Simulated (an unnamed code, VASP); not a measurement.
## Sc2GaP3 in VASP and in the unnamed code

```xyz
6
Lattice="4.1243 0.0000 0.0000 -2.0621 3.5717 0.0000 0.0000 0.0000 7.1100" Properties=species:S:1:pos:R:3 pbc="T T T"
Sc    0.0000    2.3812    1.9677
Sc    0.0000    2.3812    5.1424
Ga    2.0621    1.1906    0.0000
P     2.0621    1.1906    3.5550
P     0.0000    0.0000    0.0000
P     0.0000    0.0000    3.5550
```

Change from the starting cell: species swapped into the Gd2CoNi3 type (P-6m2, No. 187).

Alike in both runs: task relaxation of cell and atoms; functional PBE; k mesh 12 × 12 × 6; occupations gaussian, width 0.1 eV; no spin polarisation.

```csv
,VASP,unnamed code
version,VASP 6.6.1,unnamed code
potentials or method,"VASP PAW PBE potentials, release 64 (Sc_sv, Ga_d, P)","scalar-relativistic, plane waves, PAW"
plane-wave cutoff (eV),600,420
valence electrons in the cell,50,50
```

VASP gave:

- gap on the k mesh at the Fermi level, each at its own relaxed structure (eV): none
- relaxed volume (Å³/atom): 17.57
- relaxed length of the cell vector where the two differ most in proportion (Å): 7.097

Task: Estimate the unnamed code's values.

Result: gap on the k mesh at the Fermi level, each at its own relaxed structure (eV): none; relaxed volume (Å³/atom): 17.55; relaxed length of the cell vector where the two differ most in proportion (Å): 7.091.

A gap of «none» marks a metal or a gap that the smearing closes.

How long it took:

- unnamed code: 131 s of wall time on 1 thread of an Arm Neoverse V2, started by `dft run input.yaml --threads 1 --pin off --max-ram 2560MiB --backend cpu --events-out ev --progress --plain --runs-dir out`.

Each run was timed once on a host shared with other jobs, which can slow it. The unnamed code's time covers its whole relaxation, of 6 steps. The unnamed code was a development build.
